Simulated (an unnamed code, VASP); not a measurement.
# MgCd2TeSe2: VASP beside the unnamed code

```
Mg Cd Te Se
1.0
     4.40834    0.00000    0.00000
     0.00000    4.40834    0.00000
     0.00000    0.00000    7.98971
Mg Cd Te Se
1 2 1 2
Direct
  0.50000 0.50000 0.50000
  0.00000 0.00000 0.24300
  0.00000 0.00000 0.75700
  0.50000 0.50000 0.00000
  0.00000 0.50000 0.00000
  0.50000 0.00000 0.00000
```

Change from the starting cell: species swapped into the BaTi2As2O type (P4/mmm, No. 123).

Alike in both runs: task relaxation of cell and atoms; functional PBE; k mesh 4 × 4 × 2; occupations gaussian, width 0.1 eV; no spin polarisation.

```csv
,VASP,unnamed code
version,VASP 6.6.1,unnamed code
potentials or method,"VASP PAW PBE potentials, release 64 (Mg, Cd, Te, Se), cutoff 600 eV","scalar-relativistic, plane waves, PAW"
valence electrons in the cell,44,98
```

```csv
,VASP,unnamed code,unnamed code less VASP
"gap on the k mesh at the Fermi level, each at its own relaxed structure (eV)",none,none,-
relaxed volume (Å³/atom),30.02,30.11,+0.089
relaxed cell length with the largest relative difference (Å),5.638,5.649,+0.0106
```

A gap of «none» marks a metal or a gap that the smearing closes. VASP's potentials hold 44 valence electrons a cell and the unnamed code's 98, so a difference there can come from the potentials and not from the codes.

The k mesh is coarse, so the values compare programs but aren't converged. Spin-orbit coupling is off throughout. Noted on VASP's run: the volume moved by over 15 %.

How long it took:

- unnamed code: 114 s of wall time on 1 thread of an Arm Neoverse V2, started by `dft run input.yaml --threads 1 --pin off --max-ram 2560MiB --backend cpu --events-out ev --progress --plain --runs-dir out`.

Each time is that of a single run on a shared host, so it is rough. The unnamed code's time covers its whole relaxation, of 15 steps. The unnamed code was a development build.
